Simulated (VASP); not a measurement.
# Ag in VASP: single point with PBE

Aim: the single point of Ag with PBE.

Everything below comes from runs of VASP 6.6.1. Logs are shortened: lines on timing, memory, paths and dates and some standing lists are left out, and cuts for length are marked.

**1. The cell of the first run**

The cell holds a slab with vacuum, 28 atoms: a = 8.803 Å, b = 8.803 Å, c = 16.150 Å, α = 90.00°, β = 90.00°, γ = 90.00°.

**2. Single point, PBE**

INCAR reads:

```
SYSTEM = Ag
PREC = Accurate
ENCUT = 520
EDIFF = 1E-6
ISMEAR = 0
SIGMA = 0.1
LREAL = Auto
LASPH = .True.
NELM = 100
ALGO = Normal
ISIF = 2
LWAVE = .False.
LCHARG = .True.
GGA = PE
LELF = .True.
LVHAR = .True.
NBANDS = 174
```

KPOINTS reads:

```
Automatic mesh
0
Gamma
  3 3 1
  0 0 0
```

POSCAR reads:

```
Ag
1.0
    8.8034794258      0.0000000000      0.0000000000
    0.0000000000      8.8034794258      0.0000000000
    0.0000000000      0.0000000000     16.1500000000
Ag
28
Direct
    0.0000000000      0.0000000000      0.3715170279
    0.3333333172      0.0000000000      0.3715170279
    0.6666666344      0.0000000000      0.3715170279
    0.0000000000      0.3333333172      0.3715170279
    0.3333333172      0.3333333172      0.3715170279
    0.6666666344      0.3333333172      0.3715170279
    0.0000000000      0.6666666344      0.3715170279
    0.3333333172      0.6666666344      0.3715170279
    0.6666666344      0.6666666344      0.3715170279
    0.1743716235      0.1743716235      0.4994037152
    0.5034904707      0.1689676238      0.4979471827
    0.8412727107      0.1649426244      0.4958773994
    0.1689675102      0.5034906979      0.4979470588
    0.4962671904      0.4962674175      0.4984509598
    0.8329964376      0.5005195999      0.4961181424
    0.1649427380      0.8412727107      0.4958775851
    0.5005194863      0.8329965512      0.4961184520
    0.8332013566      0.8332014701      0.4970234675
    0.0077363729      0.0077358050      0.6255275542
    0.3483632836      0.0044255229      0.6227274303
    0.6750392331     -0.0075257744      0.6221735604
    0.0044250686      0.3483633972      0.6227269969
    0.3946265825      0.3946254466      0.6574258204
    0.6868967039      0.3204741970      0.6230491022
   -0.0075260016      0.6750390059      0.6221734985
    0.3204739698      0.6868963631      0.6230494118
    0.6556150950      0.6556154358      0.6234490402
    0.1966091946      0.1966105577      0.7251419814
```

Potentials or basis: VASP PAW PBE potentials, release 64 (Ag).

Command:

```
cat potpaw_PBE.64/Ag/POTCAR > POTCAR
mpirun -np 1 vasp_std > vasp.out
```

OUTCAR:

```text
SYSTEM = Ag
   PREC = Accurate
   ENCUT = 520
   EDIFF = 1E-6
   ISMEAR = 0
   LREAL = Auto
   LASPH = .True.
   NELM = 100
   ISIF = 2
   GGA = PE

 ion  position               nearest neighbor table
   1  0.000  0.000  0.372-  12 2.85  16 2.85  18 2.90   4 2.93   2 2.93   7 2.93   3 2.93  10 3.00

   2  0.333  0.000  0.372-  16 2.86  17 2.89  10 2.93   1 2.93   3 2.93   5 2.93   8 2.93  11 2.94

   3  0.667  0.000  0.372-  17 2.89  18 2.90  11 2.91  12 2.92   2 2.93   6 2.93   1 2.93   9 2.93

   4  0.000  0.333  0.372-  12 2.86  15 2.89  10 2.93   1 2.93   5 2.93   7 2.93   6 2.93  13 2.94

   5  0.333  0.333  0.372-  10 2.86  14 2.88  11 2.92  13 2.92   2 2.93   4 2.93   6 2.93   8 2.93

   6  0.667  0.333  0.372-  11 2.89  15 2.89  14 2.92  12 2.93   5 2.93   9 2.93   3 2.93   4 2.93
[... 37 lines left out ...]
  25  0.992  0.675  0.622-  18 2.83  22 2.88  26 2.89  15 2.91  19 2.93  16 2.93  13 2.95  27 2.97

  26  0.320  0.687  0.623-  23 2.71  20 2.81  16 2.82  25 2.89  17 2.89  13 2.91  27 2.96  14 3.04

  27  0.656  0.656  0.623-  14 2.83  17 2.92  15 2.92  26 2.96  24 2.96  21 2.97  25 2.97  18 3.01
                            23 3.30
  28  0.197  0.197  0.725-  23 2.70  22 2.72  20 2.72  19 2.85

  LATTYP: Found a simple tetragonal cell.
 ALAT       =     8.8034794258
 C/A-ratio  =     1.8345019303

  Lattice vectors:

 A1 = (   8.8034794258,   0.0000000000,   0.0000000000)
 A2 = (   0.0000000000,   8.8034794258,   0.0000000000)
 A3 = (   0.0000000000,   0.0000000000,  16.1500000000)

Analysis of symmetry for initial positions (statically):
=====================================================================
 Subroutine PRICEL returns:
 Original cell was already a primitive cell.

 Routine SETGRP: Setting up the symmetry group for a
 simple tetragonal supercell.

 Subroutine GETGRP returns: Found  2 space group operations
 (whereof  2 operations were pure point group operations)
 out of a pool of 16 trial point group operations.

The static configuration has the point symmetry C_1h.

Analysis of symmetry for dynamics (positions and initial velocities):
=====================================================================
 Subroutine PRICEL returns:
 Original cell was already a primitive cell.

 Routine SETGRP: Setting up the symmetry group for a
 simple tetragonal supercell.

 Subroutine GETGRP returns: Found  2 space group operations
 (whereof  2 operations were pure point group operations)
 out of a pool of 16 trial point group operations.

The dynamic configuration has the point symmetry C_1h.

 Subroutine INISYM returns: Found  2 space group operations
 (whereof  2 operations are pure point group operations),
 and found     1 'primitive' translations

----------------------------------------------------------------------------------------

                                     Primitive cell

  volume of cell :    1251.6452

  direct lattice vectors                    reciprocal lattice vectors
     8.803479426  0.000000000  0.000000000     0.113591451  0.000000000  0.000000000
     0.000000000  8.803479426  0.000000000     0.000000000  0.113591451  0.000000000
     0.000000000  0.000000000 16.150000000     0.000000000  0.000000000  0.061919505

  length of vectors
     8.803479426  8.803479426 16.150000000     0.113591451  0.113591451  0.061919505

  position of ions in fractional coordinates (direct lattice)
     0.000000000  0.000000000  0.371517028
     0.333333317  0.000000000  0.371517028
     0.666666634  0.000000000  0.371517028
     0.000000000  0.333333317  0.371517028
     0.333333317  0.333333317  0.371517028
     0.666666634  0.333333317  0.371517028
[... 20 lines left out ...]
     0.655615095  0.655615436  0.623449040
     0.196609195  0.196610558  0.725141981

  ion indices of the primitive-cell ions
   primitive index   ion index
                 1           1
                 2           2
                 3           3
                 4           4
                 5           5
                 6           6
[... 20 lines left out ...]
                27          27
                28          28

----------------------------------------------------------------------------------------

 KPOINTS: Automatic mesh

Automatic generation of k-mesh.
 Grid dimensions read from file:
 generate k-points for:    3    3    1

 Generating k-lattice:

  Cartesian coordinates                     Fractional coordinates (reciprocal lattice)
     0.037863817  0.000000000  0.000000000     0.333333333  0.000000000  0.000000000
     0.000000000  0.037863817  0.000000000     0.000000000  0.333333333  0.000000000
     0.000000000  0.000000000  0.061919505     0.000000000  0.000000000  1.000000000

  Length of vectors
     0.037863817  0.037863817  0.061919505

  Shift w.r.t. Gamma in fractional coordinates (k-lattice)
     0.000000000  0.000000000  0.000000000

 Subroutine IBZKPT returns following result:
 ===========================================

 Found      4 irreducible k-points:

 Following reciprocal coordinates:
            Coordinates               Weight
  0.000000  0.000000  0.000000      1.000000
  0.333333  0.000000  0.000000      4.000000
  0.333333  0.333333  0.000000      2.000000
 -0.333333  0.333333  0.000000      2.000000
   k-points           NKPTS =      4   k-points in BZ     NKDIM =      4   number of bands    NBANDS=    174
   number of dos      NEDOS =    301   number of ions     NIONS =     28
   total plane-waves  NPLWV = 588000
   dimension x,y,z NGX =    70 NGY =   70 NGZ =  120
   dimension x,y,z NGXF=   140 NGYF=  140 NGZF=  240
   ions per type =              28
   NGX,Y,Z   is equivalent  to a cutoff of  13.22, 13.22, 12.35 a.u.
   NGXF,Y,Z  is equivalent  to a cutoff of  26.44, 26.44, 24.71 a.u.
 SYSTEM =  Ag
   PREC   = accura    normal or accurate (medium, high low for compatibility)
   ISTART =      0    job   : 0-new  1-cont  2-samecut
   ICHARG =      2    charge: 1-file 2-atom 10-const
   ISPIN  =      1    spin polarized calculation?
   LNONCOLLINEAR =      F non collinear calculations
   LSORBIT =      F    spin-orbit coupling
   LASPH  =      T    aspherical Exc in radial PAW
   ENCUT  =  520.0 eV  38.22 Ry    6.18 a.u.  16.37 16.37 30.03*2*pi/ulx,y,z
   NELM   =    100;   NELMIN=  2; NELMDL= -5     # of ELM steps
   EDIFF  = 0.1E-05   stopping-criterion for ELM
   LREAL  =      T    real-space projection
   EDIFFG = 0.1E-04   stopping-criterion for IOM
   NSW    =      0    number of steps for IOM
   IBRION =     -1    ionic relax: 0-MD 1-quasi-New 2-CG
   NFREE  =      0    steps in history (QN), initial steepest desc. (CG)
   ISIF   =      2    stress and relaxation
   ISYM   =      2    0-nonsym 1-usesym 2-fastsym
   POTIM  = 0.5000    time-step for ionic-motion
   TEBEG  =    0.0;   TEEND  =   0.0 temperature during run
   PSTRESS=    0.0 pullay stress
   NELECT =     308.0000    total number of electrons
   NUPDOWN=      -1.0000    fix difference up-down
   EMIN   =  10.00;   EMAX   =-10.00  energy-range for DOS
   EFERMI =   0.00;   METHOD = LEGACY
   ISMEAR =     0;   SIGMA  =   0.10  broadening in eV -4-tet -1-fermi 0-gaus
   EFERMI_NEDOS =   21; number of points for ismear=-14 and -15
   IALGO  =     38    algorithm
   IMIX   =      4    mixing-type and parameters
     AMIX     =   0.40;   BMIX     =  1.00
     AMIX_MAG =   1.60;   BMIX_MAG =  1.00
  volume/ion in A,a.u.               =      44.70       301.66
  Fermi-wavevector in a.u.,A,eV,Ry     =   1.025883  1.938638 14.319271  1.052437
  Thomas-Fermi vector in A             =   2.159747
   LORBIT       =      0    0 simple, 1 ext, 2 COOP (PROOUT), +10 PAW based schemes
   GGA     = PE    functional components
   LHFCALC =     F    Hartree Fock is set to
   AEXX    =    0.0000 exact exchange contribution
   IVDW    =     0    specifies the selected vdW correction
   LEPSILON=     F    determine dielectric tensor
   LRPA    =     F    only Hartree local field effects (RPA)
 non-spin polarized calculation
 Gauss-broadening in eV      SIGMA  =   0.10
  energy-cutoff  :      520.00
  volume of cell :     1251.65
 maximum number of plane-waves:     33721
 NGX is ok and might be reduce to    70

 number of electron     308.0000007 magnetization

 Free energy of the ion-electron system (eV)
  ---------------------------------------------------
  ext. energy  EPLUGINS =         0.00000000
  ---------------------------------------------------
  free energy    TOTEN  =       -67.52365832 eV

  energy without entropy =      -67.50139776  energy(sigma->0) =      -67.51252804

 E-fermi :   0.6242     XC(G=0):  -5.8349

 val. band max:        0.5788522086   @ k =   0.3333   0.0000   0.0000
 cond. band min:       0.7782244280   @ k =  -0.3333   0.3333   0.0000
 fundamental gap:      0.1993722194
 Fermi energy:         0.6242150162

 k-point     1 :       0.0000    0.0000    0.0000
  band No.  band energies     occupation
      1      -6.1039      2.00000
      2      -5.2420      2.00000
      3      -5.2249      2.00000
      4      -5.1993      2.00000
      5      -5.1924      2.00000
      6      -5.1389      2.00000
[... 158 lines left out ...]
    165       3.4254      0.00000
    166       3.7640      0.00000

 k-point     2 :       0.3333    0.0000    0.0000
  band No.  band energies     occupation
      1      -5.8859      2.00000
      2      -5.4112      2.00000
      3      -5.1661      2.00000
      4      -5.1407      2.00000
      5      -5.1277      2.00000
      6      -5.0567      2.00000
[... 158 lines left out ...]
    165       3.1275      0.00000
    166       3.2007      0.00000

 k-point     3 :       0.3333    0.3333    0.0000
  band No.  band energies     occupation
      1      -5.6694      2.00000
      2      -5.2312      2.00000
      3      -5.2283      2.00000
      4      -5.1713      2.00000
      5      -5.0655      2.00000
      6      -5.0578      2.00000
[... 158 lines left out ...]
    165       2.5070      0.00000
    166       2.6644      0.00000

 k-point     4 :      -0.3333    0.3333    0.0000
  band No.  band energies     occupation
      1      -5.6667      2.00000
      2      -5.2443      2.00000
      3      -5.2263      2.00000
      4      -5.1729      2.00000
      5      -5.0632      2.00000
      6      -5.0585      2.00000
[... 158 lines left out ...]
    165       2.5258      0.00000
    166       2.6105      0.00000
 [bands above 166 left out]

------------------------ aborting loop because EDIFF is reached ----------------------------------------

  FORCE on cell =-STRESS in cart. coord.  units (eV):
  Direction    XX          YY          ZZ          XY          YZ          ZX
  --------------------------------------------------------------------------------------
  -------------------------------------------------------------------------------------
  Total       -7.2199620     -7.2199620     -0.7728592     -0.9252178     -1.1639386     -1.1639384
  in kB       -9.2419637     -9.2419637     -0.9893039     -1.1843317     -1.4899079     -1.4899076
  external PRESSURE =      -6.4910771 kB  Pullay stress =       0.0000000 kB

 VOLUME and BASIS-vectors are now :
 -----------------------------------------------------------------------------
  energy-cutoff  :      520.00
  volume of cell :     1251.65
      direct lattice vectors                 reciprocal lattice vectors
     8.803479426  0.000000000  0.000000000     0.113591451  0.000000000  0.000000000
     0.000000000  8.803479426  0.000000000     0.000000000  0.113591451  0.000000000
     0.000000000  0.000000000 16.150000000     0.000000000  0.000000000  0.061919505

 POSITION                                       TOTAL-FORCE (eV/Angst)
 -----------------------------------------------------------------------------------
      0.00000      0.00000      6.00000         0.024145      0.024145     -0.057022
      2.93449      0.00000      6.00000         0.048321      0.051938      0.042256
      5.86899      0.00000      6.00000         0.012055      0.010959     -0.013977
      0.00000      2.93449      6.00000         0.051938      0.048321      0.042256
      2.93449      2.93449      6.00000         0.018548      0.018548      0.068004
      5.86899      2.93449      6.00000         0.024772     -0.003120      0.023105
[... 20 lines left out ...]
      5.77169      5.77170     10.06870         0.002675      0.002675     -0.024537
      1.73084      1.73086     11.71104        -0.133048     -0.133048      0.206885
 -----------------------------------------------------------------------------------
    total drift:                               -0.006371     -0.009981     -0.030419

  FREE ENERGIE OF THE ION-ELECTRON SYSTEM (eV)
  ---------------------------------------------------
  free  energy   TOTEN  =       -67.5236583245 eV

  energy  without entropy=      -67.5013977581  energy(sigma->0) =      -67.51252804
```

It took 36 min on 1 thread of Intel Xeon Platinum 8259CL at 2.50GHz (Skylake/Cascade Lake), shared host; peak memory 1.3 GiB.

Results:

| Quantity | Value |
| --- | --- |
| Free energy | -67.5237 eV |
| Largest force | 0.484 eV/Å |
| Band gap on the k mesh | zero (bands 154 and 155 overlap by 1.01 eV) |

Forces on the atoms (eV/Å):
```
Ag   0.024  0.024 -0.057
Ag   0.048  0.052  0.042
Ag   0.012  0.011 -0.014
Ag   0.052  0.048  0.042
Ag   0.019  0.019  0.068
Ag   0.025 -0.003  0.023
Ag   0.011  0.012 -0.014
Ag  -0.003  0.025  0.023
Ag  -0.019 -0.019  0.032
Ag  -0.007 -0.007 -0.020
Ag   0.002  0.022  0.014
Ag   0.011  0.001  0.006
Ag   0.022  0.002  0.014
Ag   0.025  0.025 -0.029
Ag   0.028 -0.007  0.007
Ag   0.001  0.011  0.006
Ag  -0.007  0.028  0.007
Ag  -0.003 -0.003  0.000
Ag  -0.018 -0.018 -0.005
Ag  -0.018  0.067  0.013
Ag  -0.009  0.011 -0.003
Ag   0.067 -0.018  0.013
Ag  -0.219 -0.219 -0.372
Ag   0.051  0.024  0.012
Ag   0.011 -0.009 -0.003
Ag   0.024  0.051  0.012
Ag   0.003  0.003 -0.025
Ag  -0.133 -0.133  0.207
```

Levels at points of the mesh, in eV from the Fermi level:
```
           k point  band 152  band 153  band 154  band 155  band 156  band 157
(0.00, 0.00, 0.00)     -1.12     -1.10     -1.09     -0.82      0.52      0.82
```

Caveat: there is no dipole correction, which matters where the two faces differ.

The gap in the log of VASP goes by the Fermi energy; the results here count the filled bands.